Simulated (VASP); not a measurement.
# Mg2Ga2O3 (R-3m) in VASP: notebook

Mg2Ga2O3 is run at these levels: PBE; tasks: single point.

Program: VASP 6.6.1. These are calculated values, not measurements. Logs are shortened: lines on timing, memory, paths and dates and some standing lists are left out, and cuts for length are marked.

## (1) The cell of the first run

It takes space group R-3m (No. 166, trigonal). The conventional cell has a = 5.544 Å, b = 5.544 Å, c = 10.827 Å, α = 90.00°, β = 90.00°, γ = 120.00°. Mg (site symmetry -3m) has 6 O at 2.41 Å and 8 Ga at 2.88 to 3.28 Å within 3.3 Å. Within 3.4 Å of Mg (site symmetry -3m) lie 8 Ga at 2.53 to 3.38 Å and 6 O at 2.77 Å. Ga (site symmetry 3m) has 3 O at 1.93 Å and 1 Mg at 2.53 Å within 2.6 Å. Within 2.6 Å of O (site symmetry 2/m) lie 2 Ga at 1.93 Å and 2 Mg at 2.41 Å.

The cell was generated, and may not be a known phase.

## (2) Single point, PBE

INCAR

```
PREC = Accurate ; ENCUT = 600
EDIFF = 1E-6 ; ISMEAR = 0
SIGMA = 0.15 ; LREAL = F
LASPH = T ; NELM = 120
ALGO = Normal ; ISIF = 2
LWAVE = F ; LCHARG = F
GGA = PE ; NBANDS = 33
GGA_COMPAT = F
```

KPOINTS

```
regular mesh
0
Gamma
  3 3 3
```

POSCAR

```
Mg2Ga2O3
1.0
    2.7720319230      1.6004333784      3.6090468796
   -2.7720319230      1.6004333784      3.6090468796
    0.0000000000     -3.2008667524      3.6090468815
Mg Ga O
2 2 3
Direct
    0.0000000000      0.0000000000      0.0000000000
    0.5000000000      0.5000000000      0.5000000000
    0.2664219239      0.2664219239      0.2664219239
    0.7335780761      0.7335780761      0.7335780761
    0.0000000000      0.0000000000      0.5000000000
    0.5000000000      0.0000000000      0.0000000000
    0.0000000000      0.5000000000      0.0000000000
```

Potentials or basis: VASP PAW PBE potentials, release 64 (Mg, Ga_d, O).

Run with:

```sh
$ cat potpaw_PBE.64/Mg/POTCAR potpaw_PBE.64/Ga_d/POTCAR potpaw_PBE.64/O/POTCAR > POTCAR
$ mpirun -np 1 vasp_std > vasp.out
```

OUTCAR:

```text
PREC = Accurate
   ENCUT = 600
   EDIFF = 1E-6
   ISMEAR = 0
   LREAL = F
   LASPH = T
   NELM = 120
   ISIF = 2
   GGA = PE

 ion  position               nearest neighbor table
   1  0.000  0.000  0.000-   5 2.41   5 2.41   7 2.41   6 2.41   7 2.41   6 2.41   3 2.88   4 2.88
                             3 3.28   4 3.28   3 3.28   4 3.28   3 3.28   4 3.28
   2  0.500  0.500  0.500-   3 2.53   4 2.53   6 2.77   7 2.77   6 2.77   7 2.77   5 2.77   5 2.77

   3  0.266  0.266  0.266-   6 1.93   7 1.93   5 1.93   2 2.53   1 2.88   1 3.28   1 3.28   1 3.28

   4  0.734  0.734  0.734-   6 1.93   7 1.93   5 1.93   2 2.53   1 2.88   1 3.28   1 3.28   1 3.28

   5  0.000  0.000  0.500-   3 1.93   4 1.93   1 2.41   1 2.41   2 2.77   2 2.77
   6  0.500  0.000  0.000-   3 1.93   4 1.93   1 2.41   1 2.41   2 2.77   2 2.77
   7  0.000  0.500  0.000-   3 1.93   4 1.93   1 2.41   1 2.41   2 2.77   2 2.77

  LATTYP: Found a trigonal (rhomboedric) cell.
 ALAT       =     4.8239783747
 COS(alpha) =     0.3395867989

  Lattice vectors:

 A1 = (   2.7720319230,   1.6004333784,   3.6090468796)
 A2 = (  -2.7720319230,   1.6004333784,   3.6090468796)
 A3 = (   0.0000000000,  -3.2008667524,   3.6090468815)

Analysis of symmetry for initial positions (statically):
=====================================================================
 Subroutine PRICEL returns:
 Original cell was already a primitive cell.

 Routine SETGRP: Setting up the symmetry group for a
 trigonal (rhombohedral) supercell.

 Subroutine GETGRP returns: Found 12 space group operations
 (whereof 12 operations were pure point group operations)
 out of a pool of 12 trial point group operations.

The static configuration has the point symmetry D_3d.

Analysis of symmetry for dynamics (positions and initial velocities):
=====================================================================
 Subroutine PRICEL returns:
 Original cell was already a primitive cell.

 Routine SETGRP: Setting up the symmetry group for a
 trigonal (rhombohedral) supercell.

 Subroutine GETGRP returns: Found 12 space group operations
 (whereof 12 operations were pure point group operations)
 out of a pool of 12 trial point group operations.

The dynamic configuration has the point symmetry D_3d.

 Subroutine INISYM returns: Found 12 space group operations
 (whereof 12 operations are pure point group operations),
 and found     1 'primitive' translations

----------------------------------------------------------------------------------------

                                     Primitive cell

  volume of cell :      96.0682

  direct lattice vectors                    reciprocal lattice vectors
     2.772031923  1.600433378  3.609046880     0.180373103  0.104138460  0.092360489
    -2.772031923  1.600433378  3.609046880    -0.180373103  0.104138460  0.092360489
     0.000000000 -3.200866752  3.609046881     0.000000000 -0.208276919  0.092360489

  length of vectors
     4.823978375  4.823978375  4.823978375     0.227837080  0.227837080  0.227837080

  position of ions in fractional coordinates (direct lattice)
     0.000000000  0.000000000  0.000000000
     0.500000000  0.500000000  0.500000000
     0.266421924  0.266421924  0.266421924
     0.733578076  0.733578076  0.733578076
     1.000000000  1.000000000  0.500000000
     0.500000000  0.000000000  0.000000000
     0.000000000  0.500000000  0.000000000

  ion indices of the primitive-cell ions
   primitive index   ion index
                 1           1
                 2           2
                 3           3
                 4           4
                 5           5
                 6           6
                 7           7

----------------------------------------------------------------------------------------

 KPOINTS: regular mesh

Automatic generation of k-mesh.
 Grid dimensions read from file:
 generate k-points for:    3    3    3

 Generating k-lattice:

  Cartesian coordinates                     Fractional coordinates (reciprocal lattice)
     0.060124368  0.034712820  0.030786830     0.333333333  0.000000000 -0.000000000
    -0.060124368  0.034712820  0.030786830     0.000000000  0.333333333 -0.000000000
     0.000000000 -0.069425640  0.030786830     0.000000000  0.000000000  0.333333333

  Length of vectors
     0.075945693  0.075945693  0.075945693

  Shift w.r.t. Gamma in fractional coordinates (k-lattice)
     0.000000000  0.000000000  0.000000000

 Subroutine IBZKPT returns following result:
 ===========================================

 Found      6 irreducible k-points:

 Following reciprocal coordinates:
            Coordinates               Weight
  0.000000  0.000000  0.000000      1.000000
  0.333333  0.000000 -0.000000      6.000000
  0.333333  0.333333 -0.000000      6.000000
 -0.333333  0.333333  0.000000      6.000000
  0.333333  0.333333  0.333333      2.000000
 -0.333333  0.333333  0.333333      6.000000
   k-points           NKPTS =      6   k-points in BZ     NKDIM =      6   number of bands    NBANDS=     33
   number of dos      NEDOS =    301   number of ions     NIONS =      7
   total plane-waves  NPLWV =  64000
   dimension x,y,z NGX =    40 NGY =   40 NGZ =   40
   dimension x,y,z NGXF=    80 NGYF=   80 NGZF=   80
   ions per type =               2   2   3
   NGX,Y,Z   is equivalent  to a cutoff of  13.78, 13.78, 13.78 a.u.
   NGXF,Y,Z  is equivalent  to a cutoff of  27.57, 27.57, 27.57 a.u.
 SYSTEM =  unknown system
   PREC   = accura    normal or accurate (medium, high low for compatibility)
   ISTART =      0    job   : 0-new  1-cont  2-samecut
   ICHARG =      2    charge: 1-file 2-atom 10-const
   ISPIN  =      1    spin polarized calculation?
   LNONCOLLINEAR =      F non collinear calculations
   LSORBIT =      F    spin-orbit coupling
   LASPH  =      T    aspherical Exc in radial PAW
   ENCUT  =  600.0 eV  44.10 Ry    6.64 a.u.   9.63  9.63  9.63*2*pi/ulx,y,z
   NELM   =    120;   NELMIN=  2; NELMDL= -5     # of ELM steps
   EDIFF  = 0.1E-05   stopping-criterion for ELM
   LREAL  =      F    real-space projection
   EDIFFG = 0.1E-04   stopping-criterion for IOM
   NSW    =      0    number of steps for IOM
   IBRION =     -1    ionic relax: 0-MD 1-quasi-New 2-CG
   NFREE  =      0    steps in history (QN), initial steepest desc. (CG)
   ISIF   =      2    stress and relaxation
   ISYM   =      2    0-nonsym 1-usesym 2-fastsym
   POTIM  = 0.5000    time-step for ionic-motion
   TEBEG  =    0.0;   TEEND  =   0.0 temperature during run
   PSTRESS=    0.0 pullay stress
   NELECT =      48.0000    total number of electrons
   NUPDOWN=      -1.0000    fix difference up-down
   EMIN   =  10.00;   EMAX   =-10.00  energy-range for DOS
   EFERMI =   0.00;   METHOD = LEGACY
   ISMEAR =     0;   SIGMA  =   0.15  broadening in eV -4-tet -1-fermi 0-gaus
   EFERMI_NEDOS =   21; number of points for ismear=-14 and -15
   IALGO  =     38    algorithm
   IMIX   =      4    mixing-type and parameters
     AMIX     =   0.40;   BMIX     =  1.00
     AMIX_MAG =   1.60;   BMIX_MAG =  1.00
  volume/ion in A,a.u.               =      13.72        92.61
  Fermi-wavevector in a.u.,A,eV,Ry     =   1.299059  2.454865 22.960552  1.687553
  Thomas-Fermi vector in A             =   2.430347
   LORBIT       =      0    0 simple, 1 ext, 2 COOP (PROOUT), +10 PAW based schemes
   GGA     = PE    functional components
   LHFCALC =     F    Hartree Fock is set to
   AEXX    =    0.0000 exact exchange contribution
   IVDW    =     0    specifies the selected vdW correction
   LEPSILON=     F    determine dielectric tensor
   LRPA    =     F    only Hartree local field effects (RPA)
 non-spin polarized calculation
 Gauss-broadening in eV      SIGMA  =   0.15
  energy-cutoff  :      600.00
  volume of cell :       96.07
 maximum number of plane-waves:      3249
 NGX is ok and might be reduce to    40
   NGX = 19   NGY = 19   NGZ = 19

 number of electron      48.0000016 magnetization

 Free energy of the ion-electron system (eV)
  ---------------------------------------------------
  ext. energy  EPLUGINS =         0.00000000
  ---------------------------------------------------
  free energy    TOTEN  =       -33.64389105 eV

  energy without entropy =      -33.64389105  energy(sigma->0) =      -33.64389105

 E-fermi :   5.1648     XC(G=0): -10.2409

 val. band max:        4.4892567547   @ k =   0.0000   0.0000   0.0000
 cond. band min:       6.0894522804   @ k =   0.0000   0.0000   0.0000
 fundamental gap:      1.6001955257
 Fermi energy:         5.1647599758

 k-point     1 :       0.0000    0.0000    0.0000
  band No.  band energies     occupation
      1     -15.0625      2.00000
      2     -14.0979      2.00000
      3     -14.0979      2.00000
      4      -9.9699      2.00000
      5      -9.9699      2.00000
      6      -9.8280      2.00000
[... 25 lines left out ...]
     32      13.0575      0.00000
     33      13.4251      0.00000

 k-point     2 :       0.3333    0.0000   -0.0000
  band No.  band energies     occupation
      1     -14.8547      2.00000
      2     -14.3042      2.00000
      3     -14.1050      2.00000
      4      -9.9965      2.00000
      5      -9.9073      2.00000
      6      -9.8066      2.00000
[... 25 lines left out ...]
     32      11.9906      0.00000
     33      12.4236      0.00000

 k-point     3 :       0.3333    0.3333   -0.0000
  band No.  band energies     occupation
      1     -14.8208      2.00000
      2     -14.2984      2.00000
      3     -14.1232      2.00000
      4      -9.9692      2.00000
      5      -9.9059      2.00000
      6      -9.8243      2.00000
[... 25 lines left out ...]
     32      12.0845      0.00000
     33      12.9511      0.00000

 k-point     4 :      -0.3333    0.3333    0.0000
  band No.  band energies     occupation
      1     -14.5889      2.00000
      2     -14.5423      2.00000
      3     -14.1242      2.00000
      4      -9.9881      2.00000
      5      -9.8104      2.00000
      6      -9.8006      2.00000
[... 25 lines left out ...]
     32      12.9314      0.00000
     33      13.3604      0.00000

 k-point     5 :       0.3333    0.3333    0.3333
  band No.  band energies     occupation
      1     -14.9528      2.00000
      2     -14.1216      2.00000
      3     -14.1216      2.00000
      4      -9.9955      2.00000
      5      -9.9955      2.00000
      6      -9.8024      2.00000
[... 25 lines left out ...]
     32      12.8098      0.00000
     33      12.8098      0.00000

 k-point     6 :      -0.3333    0.3333    0.3333
  band No.  band energies     occupation
      1     -14.7633      2.00000
      2     -14.3319      2.00000
      3     -14.1258      2.00000
      4      -9.9960      2.00000
      5      -9.8842      2.00000
      6      -9.8017      2.00000
[... 25 lines left out ...]
     32      12.4737      0.00000
     33      12.8310      0.00000

------------------------ aborting loop because EDIFF is reached ----------------------------------------

  FORCE on cell =-STRESS in cart. coord.  units (eV):
  Direction    XX          YY          ZZ          XY          YZ          ZX
  --------------------------------------------------------------------------------------
  -------------------------------------------------------------------------------------
  Total        0.0801028      0.0801028     -0.1361313      0.0000000     -0.0000000     -0.0000000
  in kB        1.3359153      1.3359153     -2.2703293      0.0000000     -0.0000000     -0.0000000
  external PRESSURE =       0.1338338 kB  Pullay stress =       0.0000000 kB

 VOLUME and BASIS-vectors are now :
 -----------------------------------------------------------------------------
  energy-cutoff  :      600.00
  volume of cell :       96.07
      direct lattice vectors                 reciprocal lattice vectors
     2.772031923  1.600433378  3.609046880     0.180373103  0.104138460  0.092360489
    -2.772031923  1.600433378  3.609046880    -0.180373103  0.104138460  0.092360489
     0.000000000 -3.200866752  3.609046881     0.000000000 -0.208276919  0.092360489

 POSITION                                       TOTAL-FORCE (eV/Angst)
 -----------------------------------------------------------------------------------
      0.00000      0.00000      0.00000         0.000000     -0.000000      0.000000
      0.00000      0.00000      5.41357         0.000000     -0.000000      0.000000
      0.00000      0.00000      2.88459         0.000000      0.000000      0.119580
      0.00000      0.00000      7.94255         0.000000     -0.000000     -0.119580
      0.00000     -1.60043      1.80452        -0.000000     -0.000000      0.000000
      1.38602      0.80022      1.80452        -0.000000      0.000000      0.000000
     -1.38602      0.80022      1.80452        -0.000000     -0.000000      0.000000
 -----------------------------------------------------------------------------------
    total drift:                               -0.000000      0.000000     -0.000000

  FREE ENERGIE OF THE ION-ELECTRON SYSTEM (eV)
  ---------------------------------------------------
  free  energy   TOTEN  =       -33.6438910459 eV

  energy  without entropy=      -33.6438910459  energy(sigma->0) =      -33.64389105
```

Run time: 32 s. Hardware: 1 thread of Intel Xeon 8481C, shared host; peak memory 0.25 GiB.

Results:

| Property | Result |
| --- | --- |
| Free energy | -33.6439 eV |
| Pressure | 0.0 GPa |
| Largest force | 0.120 eV/Å |
| Band gap on the k mesh | 1.60 eV |

Forces in eV/Å, atoms in the order of the input:
```
Mg   0.000  0.000  0.000
Mg   0.000  0.000  0.000
Ga   0.000  0.000  0.120
Ga   0.000  0.000 -0.120
O    0.000  0.000  0.000
O    0.000  0.000  0.000
O    0.000  0.000  0.000
```

Stress tensor (GPa, compression positive):
```
 0.13  0.00  0.00
 0.00  0.13  0.00
 0.00  0.00 -0.23
```

Caveat: the k points lie up to 0.48 Å⁻¹ apart.

## (3) Single point, PBE

This run uses another cell than the first one, of 15.27 Å³/atom.

INCAR

```
PREC     = Accurate       # precision mode
ENCUT    = 600            # plane-wave cutoff, eV
EDIFF    = 1E-6           # SCF threshold, eV
ISMEAR   = 0              # smearing method
SIGMA    = 0.15           # smearing width, eV
LREAL    = False          # projectors in reciprocal space
LASPH    = True           # aspherical terms in the spheres
NELM     = 120            # most SCF steps
ALGO     = Normal         # electronic algorithm
ISIF     = 2              # what is computed and relaxed
LWAVE    = False          # write WAVECAR
LCHARG   = False          # write CHGCAR
GGA      = PE             # functional
NBANDS   = 33             # bands
GGA_COMPAT= False
```

KPOINTS

```
Automatic mesh
0
Gamma
  3 3 3
```

POSCAR

```
Mg2Ga2O3
1.0
    2.9240545555      1.6882036832      3.6078128545
   -2.9240545555      1.6882036832      3.6078128545
    0.0000000000     -3.3764073710      3.6078128524
Mg Ga O
2 2 3
Direct
    0.7503987488      0.7503987488      0.7503987488
    0.2496012512      0.2496012512      0.2496012512
    0.5000000000      0.5000000000      0.5000000000
    0.0000000000      0.0000000000      0.0000000000
    0.0000000000      0.0000000000      0.5000000000
    0.5000000000      0.0000000000      0.0000000000
    0.0000000000      0.5000000000      0.0000000000
```

Potentials or basis: VASP PAW PBE potentials, release 64 (Mg, Ga_d, O).

Run with:

```sh
$ cat potpaw_PBE.64/Mg/POTCAR potpaw_PBE.64/Ga_d/POTCAR potpaw_PBE.64/O/POTCAR > POTCAR
$ mpirun -np 1 vasp_std > vasp.out
```

It took 32 s on 1 thread of Intel Xeon 8481C, shared host; peak memory 0.24 GiB.

The run converged. Its results:

```
Free energy            : -31.5893 eV
Pressure               : -0.2 GPa
Largest force          : 0.007 eV/Å
Band gap on the k mesh : zero (bands 24 and 25 overlap by 0.01 eV)
```

Forces on the atoms (eV/Å):
```
Mg   0.000  0.000  0.007
Mg   0.000  0.000 -0.007
Ga   0.000  0.000  0.000
Ga   0.000  0.000  0.000
O    0.000  0.000  0.000
O    0.000  0.000  0.000
O    0.000  0.000  0.000
```

Stress tensor (GPa, compression positive):
```
-0.14  0.00  0.00
 0.00 -0.14  0.00
 0.00  0.00 -0.34
```

Levels at points of the mesh, in eV from the Fermi level:
| k point | band 20 | band 21 | band 22 | band 23 | band 24 | band 25 | band 26 | band 27 | band 28 | band 29 |
| --- | --- | --- | --- | --- | --- | --- | --- | --- | --- | --- |
| (0.00, 0.00, 0.00) | -3.17 | -2.94 | -1.86 | -1.86 | -1.24 | 0.92 | 3.97 | 3.97 | 4.35 | 4.35 |

Caveat: the k points lie up to 0.46 Å⁻¹ apart.

The gap in the log of VASP goes by the Fermi energy; the results here count the filled bands.